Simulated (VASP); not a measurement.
Wanted: the native input for a VASP 6.6.1 run.

* Task: single point
* Functional: PBEsol
* Potentials or basis: VASP PAW PBE potentials, release 64 (Zn, Cu)
* Cutoff: 600 eV
* k mesh: 18 × 18 × 4
* Occupations: gaussian, width 0.15 eV
* Spin: no spin polarisation
* Dipole correction: no
* Further INCAR settings: ALGO = Normal; EDIFF = 1e-06; NBANDS = 30

The structure of ZnCu3 lies in POSCAR:

```
ZnCu3
1.0
    2.5652645702      0.0000000000      0.0000000000
   -1.2826322851      2.2215842852      0.0000000000
    0.0000000000      0.0000000000      8.2904451918
Zn Cu
1 3
Direct
    0.6666666667      0.3333333333      0.0000000000
    0.6666666667      0.3333333333      0.5000000000
    0.3333333333      0.6666666667      0.2545737209
    0.3333333333      0.6666666667      0.7454262791
```

One way to write it, as run:

INCAR

```
SYSTEM = ZnCu3
PREC     = Accurate       ! precision mode
ENCUT    = 600            ! plane-wave cutoff, eV
EDIFF    = 1E-6           ! SCF threshold, eV
ISMEAR   = 0              ! smearing method
SIGMA    = 0.15           ! smearing width, eV
LREAL    = .FALSE.        ! projectors in reciprocal space
LASPH    = .TRUE.         ! aspherical terms in the spheres
NELM     = 120            ! most SCF steps
ALGO     = Normal         ! electronic algorithm
ISIF     = 2              ! what is computed and relaxed
LWAVE    = .FALSE.        ! write WAVECAR
LCHARG   = .FALSE.        ! write CHGCAR
GGA      = PS             ! functional
NBANDS   = 30             ! bands
GGA_COMPAT= .FALSE.
```

KPOINTS

```
regular mesh
0
G
  18 18 4
  0 0 0
```

Potentials or basis: VASP PAW PBE potentials, release 64 (Zn, Cu).

Command:

```console
$ cat potpaw_PBE.64/Zn/POTCAR potpaw_PBE.64/Cu/POTCAR > POTCAR
$ mpirun -np 1 vasp_std > vasp.out
```

Results of the run:

The pressure is 1.0 GPa. The largest force is 0.006 eV/Å and the band gap on the k mesh is zero (an odd number of electrons rules out a gap without spin polarisation).

Caveat: the PAW data sets were made with another functional, which shifts forces and pressure a little.

Run time: 2.5 min on 1 thread of Intel(R) Xeon(R) Processor (Emerald Rapids), on a shared host, peak memory 0.29 GiB.
